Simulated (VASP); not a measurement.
A run of VASP 6.6.1 is set up as follows.

The input INCAR:

```
ALGO = Normal
EDIFF = 1E-6
ENCUT = 400
GGA = PE
GGA_COMPAT = False
ISIF = 2
ISMEAR = 0
ISYM = 0
LASPH = True
LCHARG = False
LREAL = False
LWAVE = False
NBANDS = 50
NELM = 120
PREC = Accurate
SIGMA = 0.1
```

File KPOINTS:

```
Automatic mesh
0
Gamma
  2 2 2
  0.5 0.5 0.5
```

POSCAR

```
SiP
1.0
    6.7103745691     -0.0480553935     -0.9667527701
   -0.0276556916      6.2485896151      0.0795509224
   -0.8953542771      0.1083786551      7.8369505048
Si P
8 8
Direct
    0.7919446323      0.2924268879      0.4632738613
    0.2492479029      0.3535232568      0.5708502882
    0.1711693329      0.8629641173      0.8256204629
    0.2641131730      0.8595388539      0.3868643911
    0.6715720399      0.8692589102      0.8028954976
    0.0253775144      0.5727588423      0.2496731429
    0.8011524008      0.6785490005      0.4156778028
    0.8753184080      0.9649618908      0.6120947771
    0.9470407787      0.6843997503      0.9583274592
    0.5903016654      0.3679154841      1.0191449557
    0.8657667148      0.2273275904      0.2023154907
    0.4953922808      0.7565636571      0.2400603300
    0.3728607228      0.6865472441      0.6708118105
    0.4342581386      0.1194037533      0.8368127917
    0.4441946587      0.2203514670      0.3987224911
    0.3518657235      0.4363741440      0.1651591055
```

Potentials or basis: VASP PAW PBE potentials, release 64 (Si, P).

Run with:

```bash
$ cat potpaw_PBE.64/Si/POTCAR potpaw_PBE.64/P/POTCAR > POTCAR
$ mpirun -np 1 vasp_std > vasp.out
```

Estimate the pressure.

-0.1 GPa.

What does it give for the band gap on the k mesh?

0.67 eV (least direct gap 0.75 eV).

Estimate the largest force.

0.048 eV/Å.

Forces on the atoms (eV/Å):
```
Si  -0.008 -0.036  0.003
Si   0.024  0.001 -0.016
Si  -0.004  0.002 -0.012
Si   0.039  0.020  0.002
Si   0.001 -0.006 -0.006
Si  -0.046 -0.006  0.001
Si  -0.007  0.013 -0.026
Si   0.000  0.013  0.002
P    0.001  0.005 -0.006
P   -0.009 -0.011  0.001
P   -0.011  0.023 -0.008
P   -0.024 -0.032 -0.008
P   -0.028  0.001  0.010
P    0.024 -0.003  0.035
P    0.010  0.015 -0.002
P    0.036  0.002  0.031
```

The PBE single point behind this (16 atoms in its input) took 55 s of wall time on one MPI rank of Intel Xeon (Emerald Rapids). The host was shared, so the time is rough.
